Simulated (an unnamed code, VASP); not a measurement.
WSe2: VASP beside the unnamed code

INCAR

```
SYSTEM = WSe2
  ALGO = Normal
  EDIFF = 1E-6
  ENCUT = 520
  GGA = PE
  ISIF = 2
  ISMEAR = 0
  IVDW = 12
  LASPH = .True.
  LCHARG = .False.
  LREAL = .False.
  LWAVE = .False.
  NBANDS = 20
  NELM = 60
  PREC = Accurate
  SIGMA = 0.05
```

The input KPOINTS:

```
k-points
0
Gamma
  9 9 4
  0 0 0
```

The input POSCAR:

```
WSe2
1.0
    3.5686838620      0.0000000000      0.0000000000
   -1.7843419310      2.5226339353      0.0000000000
    0.0000000000      0.0000000000      7.1688500340
W Se
1 2
Direct
    0.0000000000      0.0000000000      0.0000000000
    0.3333333333      0.6666666667      0.2405528385
    0.3333333333      0.6666666667      0.7594471615
```

Input for the unnamed code:

```yaml
crystal:
  lattice:
    - [3.568683862, 0.0, 0.0]
    - [-1.784341931, 2.5226339353, 0.0]
    - [0.0, 0.0, 7.168850034]
  atoms:
    - { symbol: W, position: [0.0, 0.0, 0.0] }
    - { symbol: Se, position: [0.3333333333, 0.6666666667, 0.2405528385] }
    - { symbol: Se, position: [0.3333333333, 0.6666666667, 0.7594471615] }
basis:
  ecutwfc: 420
kpoints:
  mp_grid: { grid: [9, 9, 4] }
hamiltonian:
  xc: pbe
  pseudopotentials: { kind: paw, paw: { folder: soft_1 } }
  dispersion: d3bj
scf:
  occupations: { method: gaussian, width: 0.05 }
output:
  forces: true
  stress: true
  eigenvalues: true
  write_density: true
  write_potential: true
  elf: true
  volumetric_format: npy
```

Change from the starting cell: strain +e along x and -e along y +0.1000, strain +e along z and -e/2 along x and y +0.0233.

Alike in both runs: task single point; functional PBE; dispersion D3(BJ); k mesh 9 × 9 × 4; occupations gaussian, width 0.05 eV; no spin polarisation.

|  | VASP | unnamed code |
| --- | --- | --- |
| version | VASP 6.6.1 | unnamed code |
| potentials or method | VASP PAW PBE potentials, release 64 (W_sv, Se) | scalar-relativistic, plane waves, PAW |
| plane-wave cutoff (eV) | 520 | 420 |
| valence electrons in the cell | 26 | 46 |

|  | VASP | unnamed code | unnamed code less VASP |
| --- | --- | --- | --- |
| gap on the k mesh at the Fermi level (eV) | 1.01 | 1.01 | -0.001 |
| least direct gap on the mesh (eV) | 1.15 | 1.15 | +0.001 |
| pressure (GPa) | 4.2 | 3.9 | -0.32 |
| traceless stress, the component that is largest in VASP (GPa) | 17.49 | 17.50 | +0.013 |
| rms of the force components (eV/Å) | 0.784 | 0.778 | -0.0060 |

Atom by atom the forces differ by 0.024 eV/Å (rms over components). VASP's potentials hold 26 valence electrons a cell and the unnamed code's 46, so a difference there can come from the potentials and not from the codes.

Neither program's run includes spin-orbit coupling.

Time and hardware:

- unnamed code: 31 s of wall time on 1 thread of an Arm Neoverse N1, started by `dft run input.yaml --threads 1 --pin off --max-ram 2048MiB --backend cpu --events-out ev --progress --plain --runs-dir out`.

Each time is that of a single run on a host shared with other jobs, which can slow it. A run may also have computed things that aren't shown. The unnamed code was a development build. These times show the scale of the cost.
